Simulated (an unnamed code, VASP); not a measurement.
**PdPtC4N4: VASP beside the unnamed code**

```
Pd Pt C N
1.0
     6.01771    0.00000    0.00000
     0.00000    6.01771    0.00000
     0.00000    0.00000    6.01771
Pd Pt C N
1 1 4 4
Direct
  0.50000 0.50000 0.50000
  0.00000 0.00000 0.00000
  0.18981 0.18981 0.18981
  0.18981 0.81019 0.81019
  0.81019 0.18981 0.81019
  0.81019 0.81019 0.18981
  0.30317 0.30317 0.30317
  0.30317 0.69683 0.69683
  0.69683 0.30317 0.69683
  0.69683 0.69683 0.30317
```

Alike in both runs: task single point; functional PBE; k mesh 4 × 4 × 4; occupations gaussian, width 0.1 eV; collinear spin.

|  | VASP | unnamed code |
| --- | --- | --- |
| version | VASP 6.6.1 | unnamed code |
| potentials or method | VASP PAW PBE potentials, release 64 (Pd, Pt, C, N) | scalar-relativistic, plane waves, PAW |
| plane-wave cutoff (eV) | 520 | 420 |
| valence electrons in the cell | 56 | 72 |

|  | VASP | unnamed code | unnamed code less VASP |
| --- | --- | --- | --- |
| gap on the k mesh at the Fermi level (eV) | none | none | - |
| pressure (GPa) | 0.4 | 0.2 | -0.23 |
| rms of the force components (eV/Å) | 0.150 | 0.014 | -0.1361 |
| net moment per atom (μB) | 0.10 | 0.10 | +0.001 |
| size of the moment on the site where the two differ most (μB) | 0.26 | 0.15 | -0.102 |

Site moments also hang on the region over which each program counts them. Atom by atom the forces differ by 0.164 eV/Å (rms over components). A gap of «none» marks a metal or a gap that the smearing closes. One of these differences is far larger than is usual between the two programs; its cause wasn't traced. With one functional, cell and mesh, what is left measures potentials, basis and numerics. VASP's potentials hold 56 valence electrons a cell and the unnamed code's 72, so a difference there can come from the potentials and not from the codes.

Spin-orbit coupling is off throughout. Noted on VASP's run: the standard files for N, O and F lose accuracy on very short bonds.

How long it took:

- unnamed code: 22 s of wall time on 1 thread of an AMD EPYC 9R14 (Zen 4), started by `dft run input.yaml --threads 1 --pin off --max-ram 2560MiB --backend cpu --events-out ev --progress --plain --runs-dir out`.

Each time is that of a single run on a shared host, so it is rough. A run may also have computed things that aren't shown. The unnamed code was a development build.
